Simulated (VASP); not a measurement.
Here is a VASP 6.6.1 calculation.

Contents of INCAR:

```
PREC = Accurate
ENCUT = 500
EDIFF = 1E-6
ISMEAR = 0
SIGMA = 0.1
LREAL = False
LASPH = True
NELM = 200
ALGO = Normal
ISIF = 2
LWAVE = False
LCHARG = True
GGA = PE
LELF = True
LVHAR = True
NBANDS = 26
GGA_COMPAT = False
LMAXMIX = 6
```

Contents of KPOINTS:

```
Automatic mesh
0
Gamma
  4 4 4
```

The input POSCAR:

```
LaHfSb3
1.0
    5.0184228000      0.0000000000      0.0000000000
    0.0000000000      5.0184228000      0.0000000000
    0.0000000000      0.0000000000      5.0184228000
La Hf Sb
1 1 3
Direct
    0.5000000000      0.5000000000      0.5000000000
    0.0000000000      0.0000000000      0.0000000000
    0.0000000000      0.5000000000      0.5000000000
    0.5000000000      0.0000000000      0.5000000000
    0.5000000000      0.5000000000      0.0000000000
```

Potentials or basis: VASP PAW PBE potentials, release 64 (La, Hf_pv, Sb).

Run with:

```console
$ cat potpaw_PBE.64/La/POTCAR potpaw_PBE.64/Hf_pv/POTCAR potpaw_PBE.64/Sb/POTCAR > POTCAR
$ mpirun -np 1 vasp_std > vasp.out
```

Estimate the pressure.

36.8 GPa.

Estimate the band gap on the k mesh.

zero (bands 18 and 19 overlap by 1.50 eV).

Caveat: the cell stands under pressure; spin-orbit coupling is left out, which moves the levels of the heavy elements.

Cost: the PBE single point behind this (5 atoms in its input) took 88 s (wall time) on one MPI rank of Intel Xeon 8481C. The host was shared with other jobs, which can slow a run.
